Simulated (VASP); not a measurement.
# SiO2 (P3_121) in VASP: relaxation of the atoms with PBE

Aim: the relaxation of the atoms of SiO2 with PBE.

Everything below comes from runs of VASP 6.6.1. Logs are shortened: lines on timing, memory, paths and dates and some standing lists are left out, and cuts for length are marked.

## Step 1: The cell of the first run

It takes space group P3_121 (No. 152, trigonal). Conventional cell: a = 4.743 Å, b = 4.743 Å, c = 5.269 Å, α = 90.00°, β = 90.00°, γ = 120.00°. Within 2.1 Å of Si (site symmetry 2) lie 4 O at 1.61 Å. O (site symmetry 1) has 2 Si at 1.61 Å within 2.1 Å.

## Step 2: Relaxation of the atoms, PBE (11.41 Å³/atom)

Contents of INCAR:

```
PREC = Accurate ; ENCUT = 520
EDIFF = 1E-7 ; ISMEAR = -1
SIGMA = 0.02 ; LREAL = F
LASPH = T ; NELM = 120
ALGO = Normal ; ISIF = 2
LWAVE = F ; LCHARG = F
GGA = PE ; IBRION = 2
NSW = 80 ; EDIFFG = -0.02
GGA_COMPAT = F ; NELMIN = 4
```

Contents of KPOINTS:

```
Automatic mesh
0
Gamma
  7 7 6
```

Contents of POSCAR:

```
SiO2
1.0
    4.7429520545      0.0000000000      0.0000000000
   -2.3714760273      4.1075169682      0.0000000000
    0.0000000000      0.0000000000      5.2689975850
Si O
3 6
Direct
    0.4550977277      0.0000000000      0.8333333333
    0.0000000000      0.4550977277      0.1666666667
    0.5449022723      0.5449022723      0.5000000000
    0.4030885748      0.2910146701      0.7334557890
    0.2910146701      0.4030885748      0.2665442110
    0.7089853299      0.1120739047      0.0667891223
    0.5969114252      0.8879260953      0.5998775444
    0.8879260953      0.5969114252      0.4001224556
    0.1120739047      0.7089853299      0.9332108777
```

Potentials or basis: VASP PAW PBE potentials, release 64 (Si, O).

Command:

```console
$ cat potpaw_PBE.64/Si/POTCAR potpaw_PBE.64/O/POTCAR > POTCAR
$ mpirun -np 1 vasp_std > vasp.out
```

OUTCAR:

```text
PREC = Accurate
   ENCUT = 520
   EDIFF = 1E-7
   ISMEAR = -1
   LREAL = F
   LASPH = T
   NELM = 120
   ISIF = 2
   GGA = PE
   IBRION = 2
   NSW = 80
   EDIFFG = -0.02
   NELMIN = 4

 ion  position               nearest neighbor table
   1  0.455  0.000  0.833-   4 1.61   9 1.61   7 1.61   6 1.61   3 2.97   3 2.97   2 2.97   2 2.97

   2  0.000  0.455  0.167-   5 1.61   6 1.61   8 1.61   9 1.61   3 2.97   3 2.97   1 2.97   1 2.97

   3  0.545  0.545  0.500-   8 1.61   7 1.61   5 1.61   4 1.61   2 2.97   2 2.97   1 2.97   1 2.97

   4  0.403  0.291  0.733-   1 1.61   3 1.61
   5  0.291  0.403  0.267-   2 1.61   3 1.61
   6  0.709  0.112  0.067-   2 1.61   1 1.61
   7  0.597  0.888  0.600-   3 1.61   1 1.61
   8  0.888  0.597  0.400-   3 1.61   2 1.61
   9  0.112  0.709  0.933-   1 1.61   2 1.61

  LATTYP: Found a hexagonal cell.
 ALAT       =     4.7429520545
 C/A-ratio  =     1.1109109948

  Lattice vectors:

 A1 = (   4.7429520545,   0.0000000000,   0.0000000000)
 A2 = (  -2.3714760273,   4.1075169682,   0.0000000000)
 A3 = (   0.0000000000,   0.0000000000,   5.2689975850)

Analysis of symmetry for initial positions (statically):
=====================================================================
 Subroutine PRICEL returns:
 Original cell was already a primitive cell.

 Routine SETGRP: Setting up the symmetry group for a
 hexagonal supercell.

 Subroutine GETGRP returns: Found  6 space group operations
 (whereof  2 operations were pure point group operations)
 out of a pool of 24 trial point group operations.

The static configuration has the point symmetry C_2 .
 The point group associated with its full space group is D_3 .

Analysis of symmetry for dynamics (positions and initial velocities):
=====================================================================
 Subroutine PRICEL returns:
 Original cell was already a primitive cell.

 Routine SETGRP: Setting up the symmetry group for a
 hexagonal supercell.

 Subroutine GETGRP returns: Found  6 space group operations
 (whereof  2 operations were pure point group operations)
 out of a pool of 24 trial point group operations.

The dynamic configuration has the point symmetry C_2 .
 The point group associated with its full space group is D_3 .

 Subroutine INISYM returns: Found  6 space group operations
 (whereof  2 operations are pure point group operations),
 and found     1 'primitive' translations

----------------------------------------------------------------------------------------

                                     Primitive cell

  volume of cell :     102.6493

  direct lattice vectors                    reciprocal lattice vectors
     4.742952054  0.000000000  0.000000000     0.210839154  0.121728042  0.000000000
    -2.371476027  4.107516968  0.000000000     0.000000000  0.243456085  0.000000000
     0.000000000  0.000000000  5.268997585     0.000000000  0.000000000  0.189789421

  length of vectors
     4.742952054  4.742952055  5.268997585     0.243456085  0.243456085  0.189789421

  position of ions in fractional coordinates (direct lattice)
     0.455097728  0.000000000  0.833333333
     0.000000000  0.455097728  0.166666667
     0.544902272  0.544902272  0.500000000
     0.403088575  0.291014670  0.733455789
     0.291014670  0.403088575  0.266544211
     0.708985330  0.112073905  0.066789122
     0.596911425  0.887926095  0.599877544
     0.887926095  0.596911425  0.400122456
     0.112073905  0.708985330  0.933210878

  ion indices of the primitive-cell ions
   primitive index   ion index
                 1           1
                 2           2
                 3           3
                 4           4
                 5           5
                 6           6
                 7           7
                 8           8
                 9           9

----------------------------------------------------------------------------------------

 KPOINTS: Automatic mesh

Automatic generation of k-mesh.
 Grid dimensions read from file:
 generate k-points for:    7    7    6

 Generating k-lattice:

  Cartesian coordinates                     Fractional coordinates (reciprocal lattice)
     0.030119879  0.017389720  0.000000000     0.142857143  0.000000000  0.000000000
     0.000000000  0.034779441  0.000000000     0.000000000  0.142857143  0.000000000
     0.000000000  0.000000000  0.031631570     0.000000000  0.000000000  0.166666667

  Length of vectors
     0.034779441  0.034779441  0.031631570

  Shift w.r.t. Gamma in fractional coordinates (k-lattice)
     0.000000000  0.000000000  0.000000000

 Subroutine IBZKPT returns following result:
 ===========================================

 Found     40 irreducible k-points:

 Following reciprocal coordinates:
            Coordinates               Weight
  0.000000  0.000000  0.000000      1.000000
  0.142857  0.000000  0.000000      6.000000
  0.285714  0.000000  0.000000      6.000000
  0.428571  0.000000  0.000000      6.000000
  0.142857  0.142857  0.000000      6.000000
  0.285714  0.142857  0.000000     12.000000
[... 16 lines left out ...]
  0.000000  0.142857  0.333333      6.000000
  0.285714  0.000000  0.333333      6.000000
 [... further k-points ...]
   k-points           NKPTS =     40   k-points in BZ     NKDIM =     40   number of bands    NBANDS=     29
   number of dos      NEDOS =    301   number of ions     NIONS =      9
   total plane-waves  NPLWV =  51840
   dimension x,y,z NGX =    36 NGY =   36 NGZ =   40
   dimension x,y,z NGXF=    72 NGYF=   72 NGZF=   80
   ions per type =               3   6
   NGX,Y,Z   is equivalent  to a cutoff of  12.62, 12.62, 12.62 a.u.
   NGXF,Y,Z  is equivalent  to a cutoff of  25.24, 25.24, 25.24 a.u.
 SYSTEM =  unknown system
   PREC   = accura    normal or accurate (medium, high low for compatibility)
   ISTART =      0    job   : 0-new  1-cont  2-samecut
   ICHARG =      2    charge: 1-file 2-atom 10-const
   ISPIN  =      1    spin polarized calculation?
   LNONCOLLINEAR =      F non collinear calculations
   LSORBIT =      F    spin-orbit coupling
   LASPH  =      T    aspherical Exc in radial PAW
   ENCUT  =  520.0 eV  38.22 Ry    6.18 a.u.   8.82  8.82  9.80*2*pi/ulx,y,z
   NELM   =    120;   NELMIN=  4; NELMDL= -5     # of ELM steps
   EDIFF  = 0.1E-06   stopping-criterion for ELM
   LREAL  =      F    real-space projection
   EDIFFG = -.2E-01   stopping-criterion for IOM
   NSW    =     80    number of steps for IOM
   IBRION =      2    ionic relax: 0-MD 1-quasi-New 2-CG
   NFREE  =      1    steps in history (QN), initial steepest desc. (CG)
   ISIF   =      2    stress and relaxation
   ISYM   =      2    0-nonsym 1-usesym 2-fastsym
   POTIM  = 0.5000    time-step for ionic-motion
   TEBEG  =    0.0;   TEEND  =   0.0 temperature during run
   PSTRESS=    0.0 pullay stress
   NELECT =      48.0000    total number of electrons
   NUPDOWN=      -1.0000    fix difference up-down
   EMIN   =  10.00;   EMAX   =-10.00  energy-range for DOS
   EFERMI =   0.00;   METHOD = LEGACY
   ISMEAR =    -1;   SIGMA  =   0.02  broadening in eV -4-tet -1-fermi 0-gaus
   EFERMI_NEDOS =   21; number of points for ismear=-14 and -15
   IALGO  =     38    algorithm
   IMIX   =      4    mixing-type and parameters
     AMIX     =   0.40;   BMIX     =  1.00
     AMIX_MAG =   1.60;   BMIX_MAG =  1.00
  volume/ion in A,a.u.               =      11.41        76.97
  Fermi-wavevector in a.u.,A,eV,Ry     =   1.270681  2.401239 21.968378  1.614630
  Thomas-Fermi vector in A             =   2.403655
   LORBIT       =      0    0 simple, 1 ext, 2 COOP (PROOUT), +10 PAW based schemes
   GGA     = PE    functional components
   LHFCALC =     F    Hartree Fock is set to
   AEXX    =    0.0000 exact exchange contribution
   IVDW    =     0    specifies the selected vdW correction
   LEPSILON=     F    determine dielectric tensor
   LRPA    =     F    only Hartree local field effects (RPA)
 conjugate gradient relaxation of ions
 non-spin polarized calculation
  energy-cutoff  :      520.00
  volume of cell :      102.65
 maximum number of plane-waves:      2785
 NGX is ok and might be reduce to    36
   NGX = 17   NGY = 17   NGZ = 19

--------------------------------------- Ionic step        1  -------------------------------------------

 number of electron      47.9999977 magnetization

 Free energy of the ion-electron system (eV)
  ---------------------------------------------------
  ext. energy  EPLUGINS =         0.00000000
  ---------------------------------------------------
  free energy    TOTEN  =       -70.72531936 eV

  energy without entropy =      -70.72531936  energy(sigma->0) =      -70.72531936

------------------------ aborting loop because EDIFF is reached ----------------------------------------

  FORCE on cell =-STRESS in cart. coord.  units (eV):
  Direction    XX          YY          ZZ          XY          YZ          ZX
  --------------------------------------------------------------------------------------
  -------------------------------------------------------------------------------------
  Total        7.0908643      7.0908643      7.4452936     -0.0000000      0.0000000      0.0000000
  in kB      110.6760507    110.6760507    116.2080757     -0.0000000      0.0000000      0.0000000
  external PRESSURE =     112.5200591 kB  Pullay stress =       0.0000000 kB
[... 286 lines left out ...]
  energy  without entropy=      -70.7479037125  energy(sigma->0) =      -70.74790371

--------------------------------------- Ionic step        8  -------------------------------------------

 number of electron      47.9999998 magnetization

 Free energy of the ion-electron system (eV)
  ---------------------------------------------------
  ext. energy  EPLUGINS =         0.00000000
  ---------------------------------------------------
  free energy    TOTEN  =       -70.74801344 eV

  energy without entropy =      -70.74801344  energy(sigma->0) =      -70.74801344

 E-fermi :   2.4725     XC(G=0):  -9.8215

 val. band max:        1.9479616123   @ k =   0.2857   0.2857   0.0000
 cond. band min:       8.0917125333   @ k =   0.0000   0.0000   0.0000
 fundamental gap:      6.1437509210
 Fermi energy:         2.4724660009

 k-point     1 :       0.0000    0.0000    0.0000
  band No.  band energies     occupation
      1     -17.5587      2.00000
      2     -15.9098      2.00000
      3     -15.9098      2.00000
      4     -15.2638      2.00000
      5     -15.2638      2.00000
      6     -15.1303      2.00000
[... 757 lines left out ...]
     28      12.0877      0.00000
     29      12.2190      0.00000

 [... further k-points ...]
[... 5 lines left out ...]
  --------------------------------------------------------------------------------------
  -------------------------------------------------------------------------------------
  Total        4.8603633      4.8603633      5.4179372     -0.0000000      0.0000000     -0.0000000
  in kB       75.8618130     75.8618130     84.5645705     -0.0000000      0.0000000     -0.0000000
  external PRESSURE =      78.7627322 kB  Pullay stress =       0.0000000 kB
[... 24 lines left out ...]
  FREE ENERGIE OF THE ION-ELECTRON SYSTEM (eV)
  ---------------------------------------------------
  free  energy   TOTEN  =       -70.7480134433 eV

  energy  without entropy=      -70.7480134433  energy(sigma->0) =      -70.74801344

 reached required accuracy - stopping structural energy minimisation
```

Run time: 3.4 min. Hardware: 1 thread of Intel Xeon 6975P-C (Granite Rapids), shared host; peak memory 0.26 GiB.

What came out:

- Free energy: -70.7480 eV
- Energy gained by relaxing: 2.5 meV/atom
- Ionic steps: 8
- Pressure after relaxing: 7.9 GPa
- Largest force after relaxing: 0.008 eV/Å
- Band gap on the k mesh: 6.14 eV (least direct gap 6.31 eV)

Forces on the atoms (eV/Å):
```
Si   0.001  0.000  0.000
Si  -0.001  0.001  0.000
Si  -0.001 -0.001  0.000
O    0.004  0.000  0.006
O   -0.002  0.004 -0.006
O   -0.002  0.003  0.006
O   -0.002 -0.003 -0.006
O   -0.002 -0.004  0.006
O    0.004  0.000 -0.006
```

Stress tensor (GPa, compression positive):
```
7.59 0.00 0.00
0.00 7.59 0.00
0.00 0.00 8.46
```

The path:
| step | energy change (eV) | largest force (eV/Å) | pressure (GPa) |
| --- | --- | --- | --- |
| 1 | 0.0000 | 0.2753 | 11.25 |
| 2 | -0.0156 | 0.1179 | 9.55 |
| 3 | -0.0188 | 0.0905 | 8.36 |
| 4 | -0.0211 | 0.0518 | 8.17 |
| 5 | -0.0225 | 0.0373 | 7.87 |
| 6 | -0.0218 | 0.1232 | 7.85 |
| 7 | -0.0226 | 0.0207 | 7.86 |
| 8 | -0.0227 | 0.0076 | 7.88 |

Final structure:
```
Si O
1.0
     4.74295    0.00000    0.00000
    -2.37148    4.10752    0.00000
     0.00000    0.00000    5.26900
Si O
3 6
Direct
  0.45190 0.00000 0.83333
  0.00000 0.45190 0.16667
  0.54810 0.54810 0.50000
  0.40101 0.29488 0.73617
  0.29488 0.40101 0.26383
  0.70512 0.10613 0.06951
  0.59899 0.89387 0.59716
  0.89387 0.59899 0.40284
  0.10613 0.70512 0.93049
```

Caveat: an odd mesh through Γ misses points on the zone boundary, where band edges can lie.
